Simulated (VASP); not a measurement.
Runs of VASP 6.6.1 on GaAs. The structure is that of space group F-43m (No. 216), or close to it. The cells are those of the table. 

```tsv
task	cell	cutoff (eV)	ions in elastic constants	gap on the mesh (eV)	pressure (GPa)
single point	a = 4.028 Å, angles 60.0°, 2 atoms	520	-	0.29	-1.2
single point	a = 4.002 Å, angles 60.0°, 2 atoms	520	-	0.37	0.2
single point	a = 4.054 Å, angles 60.0°, 2 atoms	520	-	0.15	(b)
single point	a = 4.011 Å, angles 60.0°, 2 atoms	520	-	(a)	-0.3
```

Alike in all rows: level PBEsol; potentials or basis VASP PAW PBE potentials, release 64 (Ga_d, As); no spin polarisation; k mesh 10 × 10 × 10; smearing gaussian 0.05 eV.

Task: Fill in the values left out.

Result: (a) 0.38; (b) -2.3.

Caveats: the PAW data sets were made with another functional, which shifts forces and pressure a little.

A k mesh can miss the band edges, and the runs leave out spin-orbit coupling on As, Ga.

Run times: 4 timed runs behind this (PBEsol single point; inputs of 2 atoms) took 24 to 60 s of wall time each, on one MPI rank of Intel Xeon 6975P-C (Granite Rapids). Launch command: `mpirun -np 1 vasp_std > vasp.out`. The hosts were shared with other jobs.
